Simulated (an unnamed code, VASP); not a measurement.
# Pb in VASP and in the unnamed code

```
Pb
1.0
    -1.72939    1.72939    2.59409
     1.72939   -1.72939    2.59409
     1.72939    1.72939   -2.59409
Pb
1
Direct
  0.00000 0.00000 0.00000
```

Alike in both runs: task single point; functional PBEsol; k mesh 18 × 18 × 18; occupations gaussian, width 0.15 eV; no spin polarisation.

|  | VASP | unnamed code |
| --- | --- | --- |
| version | VASP 6.6.1 | unnamed code |
| potentials or method | VASP PAW PBE potentials, release 64 (Pb_d) | scalar-relativistic, plane waves, PAW |
| plane-wave cutoff (eV) | 520 | 420 |
| valence electrons in the cell | 14 | 14 |

VASP gave:

```
gap on the k mesh at the Fermi level (eV)                     : none
pressure (GPa)                                                : -1.5
traceless stress, the component that is largest in VASP (GPa) : -0.26
```

Question: What did the unnamed code give for the same quantities?

Answer: gap on the k mesh at the Fermi level (eV): none; pressure (GPa): -1.4; traceless stress, the component that is largest in VASP (GPa): -0.26.

VASP's potentials were made for PBE, not for PBEsol. A gap of «none» marks a metal or a gap that the smearing closes.

Spin-orbit coupling is off throughout.
